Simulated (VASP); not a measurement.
A run of VASP 6.6.1 is set up as follows.

Contents of INCAR:

```
SYSTEM = AgI
ALGO     = Normal         ! electronic algorithm
EDIFF    = 1E-7           ! SCF threshold, eV
EDIFFG   = -0.005         ! ionic threshold
ENCUT    = 500            ! plane-wave cutoff, eV
GGA      = PS             ! functional
GGA_COMPAT= .FALSE.      
IBRION   = 2              ! ionic algorithm
ISIF     = 3              ! what is computed and relaxed
ISMEAR   = -1             ! smearing method
LASPH    = .TRUE.         ! aspherical terms in the spheres
LCHARG   = .FALSE.        ! write CHGCAR
LREAL    = .FALSE.        ! projectors in reciprocal space
LWAVE    = .FALSE.        ! write WAVECAR
NELM     = 120            ! most SCF steps
NELMIN   = 4            
NSW      = 80             ! ionic steps
PREC     = Accurate       ! precision mode
SIGMA    = 0.02           ! smearing width, eV
```

The input KPOINTS:

```
k-points
0
G
  8 8 8
  0 0 0
```

The input POSCAR:

```
AgI
1.0
   -2.3424442863      2.3424442863      3.3169320059
    2.3424442863     -2.3424442863      3.3169320059
    2.3424442863      2.3424442863     -3.3169320059
Ag I
1 1
Direct
    0.2500000000      0.7500000000      0.5000000000
    0.0000000000      0.0000000000      0.0000000000
```

Potentials or basis: VASP PAW PBE potentials, release 64 (Ag, I).

Launch:

```bash
$ cat potpaw_PBE.64/Ag/POTCAR potpaw_PBE.64/I/POTCAR > POTCAR
$ mpirun -np 1 vasp_std > vasp.out
```

Problem. Predict the relaxed cell.

Solution. a = 4.560 Å, b = 4.560 Å, c = 4.560 Å, α = 120.04°, β = 120.04°, γ = 89.94°.

Problem. Predict the space group after relaxing (to 0.1 Å).

Solution. F-43m (No. 216).

Problem. Predict the band gap on the k mesh.

Solution. 1.20 eV.

Final structure:
```
Ag I
1.0
    -2.27854    2.27854    3.22595
     2.27854   -2.27854    3.22595
     2.27854    2.27854   -3.22595
Ag I
1 1
Cartesian
  2.2785 0.0000 1.6130
  0.0000 0.0000 0.0000
```

Caveat: spin-orbit coupling is left out, which moves the levels of the heavy elements.

Time and hardware: a run of the PBEsol cell relaxation behind this (2 atoms in its input) took 80 s of wall time on one MPI rank of AMD EPYC 9R45 (Zen 5). The host was shared with other jobs.
